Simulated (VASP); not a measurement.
Set up this calculation in VASP 6.6.1, as the native input.

```
Task                               : single point
Functional                         : PBE0
Potentials or basis                : VASP PAW PBE potentials, release 64 (Nb_sv)
Cutoff                             : 520 eV
k mesh                             : 6 × 6 × 6
Occupations                        : fermi-dirac, width 0.05 eV
Spin                               : no spin polarisation
Dipole correction                  : no
Grid for exact exchange (PRECFOCK) : Normal
Further INCAR settings             : ALGO = Normal; EDIFF = 1e-06; NBANDS = 12
Share of exact exchange            : 0.25
```

Crystal: Nb.

```xyz
1
Lattice="0.0000 2.1008 2.1008 2.1008 0.0000 2.1008 2.1008 2.1008 0.0000" Properties=species:S:1:pos:R:3 pbc="T T T"
Nb    0.0000    0.0000    0.0000
```

This isn't the form of Nb at room conditions, which is bcc.

These files were run (other wordings do the same):

POSCAR

```
Nb
1.0
    0.0000000000      2.1008049414      2.1008049414
    2.1008049414      0.0000000000      2.1008049414
    2.1008049414      2.1008049414      0.0000000000
Nb
1
Direct
    0.0000000000      0.0000000000      0.0000000000
```

INCAR.step1

```
PREC     = Accurate       # precision mode
ENCUT    = 520            # plane-wave cutoff, eV
EDIFF    = 1E-5           # SCF threshold, eV
ISMEAR   = -1             # smearing method
SIGMA    = 0.05           # smearing width, eV
LREAL    = False          # projectors in reciprocal space
LASPH    = True           # aspherical terms in the spheres
NELM     = 80             # most SCF steps
ALGO     = Normal         # electronic algorithm
ISIF     = 2              # what is computed and relaxed
LWAVE    = True           # write WAVECAR
LCHARG   = False          # write CHGCAR
GGA      = PE             # functional
NBANDS   = 12             # bands
```

INCAR.step2

```
PREC     = Accurate       # precision mode
ENCUT    = 520            # plane-wave cutoff, eV
EDIFF    = 1E-6           # SCF threshold, eV
ISMEAR   = -1             # smearing method
SIGMA    = 0.05           # smearing width, eV
LREAL    = False          # projectors in reciprocal space
LASPH    = True           # aspherical terms in the spheres
NELM     = 80             # most SCF steps
ALGO     = Normal         # electronic algorithm
ISIF     = 2              # what is computed and relaxed
LWAVE    = False          # write WAVECAR
LCHARG   = False          # write CHGCAR
GGA      = PE             # functional
LHFCALC  = True           # exact exchange
AEXX     = 0.25           # exact-exchange fraction
PRECFOCK = Normal       
ISTART   = 1            
NBANDS   = 12             # bands
```

KPOINTS

```
regular mesh
0
Gamma
  6 6 6
```

Potentials or basis: VASP PAW PBE potentials, release 64 (Nb_sv).

Launch:

```bash
$ cat potpaw_PBE.64/Nb_sv/POTCAR > POTCAR
$ cp INCAR.step1 INCAR
$ mpirun -np 1 vasp_std > vasp.out
$ cp INCAR.step2 INCAR
$ mpirun -np 1 vasp_std > vasp.out
```

Results of the run:

```json
{"Pressure": "-1.8 GPa", "Band gap on the k mesh": "zero (an odd number of electrons rules out a gap without spin polarisation)"}
```

Caveat: the k points lie up to 0.43 Å⁻¹ apart, too coarse for converged energies and pressures of a metal; the PAW data sets were made with another functional, which shifts forces and pressure a little.

Wall time 20 min on 1 thread of Intel(R) Xeon(R) Platinum 8259CL CPU @ 2.50GHz (Skylake/Cascade Lake) (shared host), peak memory 0.15 GiB.
